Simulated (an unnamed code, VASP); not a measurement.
## HfN: VASP beside the unnamed code

```xyz
4
Lattice="3.1241 0.0000 0.0000 -1.5621 2.7056 0.0000 0.0000 0.0000 5.6135" Properties=species:S:1:pos:R:3 pbc="T T T"
Hf    0.0000    0.0000    0.0000
Hf    0.0000    0.0000    2.8068
N     0.0000    1.8037    1.4034
N     1.5621    0.9019    4.2102
```

Alike in both runs: task single point; functional PBEsol; k mesh 10 × 10 × 8; occupations gaussian, width 0.05 eV; no spin polarisation.

|  | VASP | unnamed code |
| --- | --- | --- |
| version | VASP 6.6.1 | unnamed code |
| potentials or method | VASP PAW PBE potentials, release 64 (Hf_pv, N) | scalar-relativistic, plane waves, PAW |
| plane-wave cutoff (eV) | 520 | 420 |
| valence electrons in the cell | 30 | 62 |

The unnamed code gave:

- gap on the k mesh at the Fermi level (eV): none
- pressure (GPa): 0.0
- traceless stress, the component that is largest in VASP (GPa): 0.00

Question: What did VASP give for the same quantities?

Answer: gap on the k mesh at the Fermi level (eV): none; pressure (GPa): -2.0; traceless stress, the component that is largest in VASP (GPa): -0.61.

VASP's potentials were made for PBE, not for PBEsol. A gap of «none» marks a metal or a gap that the smearing closes. VASP's potentials hold 30 valence electrons a cell and the unnamed code's 62, so a difference there can come from the potentials and not from the codes.

Neither program's run includes spin-orbit coupling.
